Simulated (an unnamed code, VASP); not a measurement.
## GaP: VASP beside the unnamed code

```
Ga P
1.0
     0.00000    2.69571    2.69571
     2.69571    0.00000    2.69571
     2.69571    2.69571    0.00000
Ga P
1 1
Direct
  0.00000 0.00000 0.00000
  0.75000 0.75000 0.75000
```

Alike in both runs: functional LDA; k mesh 8 × 8 × 8; occupations gaussian, width 0.02 eV; no spin polarisation.

The unnamed code relaxed the structure, and its values are those at the end. VASP's run is a single point on that final structure, the one shown.

|  | VASP | unnamed code |
| --- | --- | --- |
| version | VASP 6.6.1 | unnamed code |
| potentials or method | VASP PAW LDA potentials, release 64 (Ga_d, P), cutoff 520 eV | scalar-relativistic, plane waves, PAW |
| valence electrons in the cell | 18 | 18 |

The unnamed code gave:

- gap on the k mesh at the Fermi level (eV): 1.43
- least direct gap on the mesh (eV): 1.88
- pressure (GPa): 0.0

Task: Estimate VASP's values.

Result: gap on the k mesh at the Fermi level (eV): 1.43; least direct gap on the mesh (eV): 1.91; pressure (GPa): 0.1.

LDA's correlation is that of Perdew and Zunger in VASP and of Perdew and Wang (1992) in the unnamed code.

How long it took:

|  | VASP | unnamed code |
| --- | --- | --- |
| wall time | not given | 4.2 s |
| run on | 1 core | 2 threads |
| processor | AMD EPYC 7R43 (Zen 3) | Intel Xeon 6975P-C (Granite Rapids) |
| launch command | `mpirun -np 1 vasp_std > vasp.out` | `dft run input.yaml --threads 2 --pin off --max-ram 6144MiB --backend cpu --events-out ev --progress --plain --runs-dir out` |

Each run was timed once on a host shared with other jobs, which can slow it. The unnamed code's time covers its whole relaxation, of 5 steps. The unnamed code was a development build.
